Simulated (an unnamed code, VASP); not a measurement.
## One calculation of Ge3PdRu, two programs

```
CELL_PARAMETERS angstrom
4.97296 0.00000 0.00000
0.00000 4.97296 0.00000
0.00000 0.00000 4.74669
ATOMIC_POSITIONS crystal
Ge 0.00000 0.00000 0.50000
Ge 0.00000 0.50000 0.00000
Ge 0.50000 0.00000 0.00000
Ru 0.00000 0.00000 0.00000
Pd 0.50000 0.50000 0.00000
```

Alike in both runs: functional PBE; k mesh 8 × 8 × 8; occupations gaussian, width 0.1 eV; no spin polarisation.

The unnamed code relaxed the structure, and its values are those at the end. VASP's run is a single point on that final structure, the one shown.

|  | VASP | unnamed code |
| --- | --- | --- |
| version | VASP 6.6.1 | unnamed code |
| potentials or method | VASP PAW PBE potentials, release 64 (Ge_d, Ru_pv, Pd) | scalar-relativistic, plane waves, PAW |
| plane-wave cutoff (eV) | 520 | 420 |
| valence electrons in the cell | 66 | 76 |

|  | VASP | unnamed code | unnamed code less VASP |
| --- | --- | --- | --- |
| gap on the k mesh at the Fermi level (eV) | none | none | - |
| pressure (GPa) | 0.1 | 0.0 | -0.09 |

A gap of «none» marks a metal or a gap that the smearing closes. The functional is the same, so the differences come from potentials, cutoffs and numerics. VASP's potentials hold 66 valence electrons a cell and the unnamed code's 76, so a difference there can come from the potentials and not from the codes.

Cost of the runs:

- unnamed code: 88 s of wall time on 1 thread of an Intel Xeon Platinum 8259CL (Skylake/Cascade Lake), started by `dft run input.yaml --threads 1 --pin off --max-ram 2560MiB --backend cpu --events-out ev --progress --plain --runs-dir out`.

Each run was timed once on a shared host, so it is rough. The unnamed code's time covers its whole relaxation, of 4 steps. The unnamed code was a development build.
